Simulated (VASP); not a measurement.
A run of VASP 6.6.1 is set up as follows.

INCAR

```
SYSTEM = K3HF4
  PREC = Accurate
  ENCUT = 600
  EDIFF = 1E-6
  ISMEAR = 0
  SIGMA = 0.15
  LREAL = .False.
  LASPH = .True.
  NELM = 120
  ALGO = Normal
  ISIF = 2
  LWAVE = .False.
  LCHARG = .False.
  GGA = PE
  NBANDS = 38
  GGA_COMPAT = .False.
```

File KPOINTS:

```
regular mesh
0
Gamma
  3 3 3
  0 0 0
```

Contents of POSCAR:

```
K3HF4
1.0
    5.2239509768      0.0000000000      0.0000000000
    0.0000000000      5.2239509768      0.0000000000
    0.0000000000      0.0000000000      5.2239509768
K H F
3 1 4
Direct
    0.0000000000      0.5000000000      0.5000000000
    0.5000000000      0.0000000000      0.5000000000
    0.5000000000      0.5000000000      0.0000000000
    0.0000000000      0.0000000000      0.0000000000
    0.5000000000      0.0000000000      0.0000000000
    0.5000000000      0.5000000000      0.5000000000
    0.0000000000      0.0000000000      0.5000000000
    0.0000000000      0.5000000000      0.0000000000
```

Potentials or basis: VASP PAW PBE potentials, release 64 (K_sv, H, F).

Command:

```sh
$ cat potpaw_PBE.64/K_sv/POTCAR potpaw_PBE.64/H/POTCAR potpaw_PBE.64/F/POTCAR > POTCAR
$ mpirun -np 1 vasp_std > vasp.out
```

**Question.** Estimate the band gap on the k mesh.

**Answer.** 0.11 eV.

**Question.** Predict the pressure.

**Answer.** 0.2 GPa.

Caveat: the smearing spreads over this small gap; semilocal functionals underestimate gaps, and a narrow one can read as zero.

Time and hardware: the PBE single point behind this (8 atoms in its input) took 66 s (wall time) on one MPI rank of Intel Xeon 8481C. The host was shared with other jobs.
